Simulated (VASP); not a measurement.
Set up this calculation in VASP 6.6.1, as the native input.

```
Task                   : single point
Functional             : PBEsol
Potentials or basis    : VASP PAW PBE potentials, release 64 (Nd)
Cutoff                 : 600 eV
k mesh                 : 8 × 8 × 8
Occupations            : fermi-dirac, width 0.1 eV
Spin                   : collinear spin, ferromagnetic start
Starting moments       : [3.0] μB
Dipole correction      : no
Further INCAR settings : ALGO = Normal; EDIFF = 1e-06; NBANDS = 17
```

The structure of Nd lies in POSCAR:

```
Nd
1.0
    0.0000000000      2.4139924515      2.4139924515
    2.4139924515      0.0000000000      2.4139924515
    2.4139924515      2.4139924515      0.0000000000
Nd
1
Direct
    0.0000000000      0.0000000000      0.0000000000
```

This isn't the form of Nd at room conditions, which is double hcp.

The input as run:

INCAR

```
ALGO     = Normal         # electronic algorithm
EDIFF    = 1E-6           # SCF threshold, eV
ENCUT    = 600            # plane-wave cutoff, eV
GGA      = PS             # functional
GGA_COMPAT= False        
ISIF     = 2              # what is computed and relaxed
ISMEAR   = -1             # smearing method
ISPIN    = 2              # spin polarisation
LASPH    = True           # aspherical terms in the spheres
LCHARG   = False          # write CHGCAR
LMAXMIX  = 6              # l up to which the mixer works
LORBIT   = 11             # projections on sites
LREAL    = False          # projectors in reciprocal space
LWAVE    = False          # write WAVECAR
MAGMOM   = 3              # initial moments
NBANDS   = 17             # bands
NELM     = 200            # most SCF steps
PREC     = Accurate       # precision mode
SIGMA    = 0.1            # smearing width, eV
```

KPOINTS

```
k-points
0
Gamma
  8 8 8
```

Potentials or basis: VASP PAW PBE potentials, release 64 (Nd).

Run with:

```sh
$ cat potpaw_PBE.64/Nd/POTCAR > POTCAR
$ mpirun -np 1 vasp_std > vasp.out
```

Results of the run:

```yaml
Pressure: -0.2 GPa
Net_moment: 3.81 μB per cell
Site_moments: Nd +3.23 μB
Valence_electrons_inside_the_program's_atomic_spheres: Nd 11.24
```

Caveat: the magnetic or orbital state may not be the lowest; the PAW data sets were made with another functional, which shifts forces and pressure a little.

Run time: 49 s on 1 thread of Intel Xeon 8481C (shared host), peak memory 0.2 GiB.
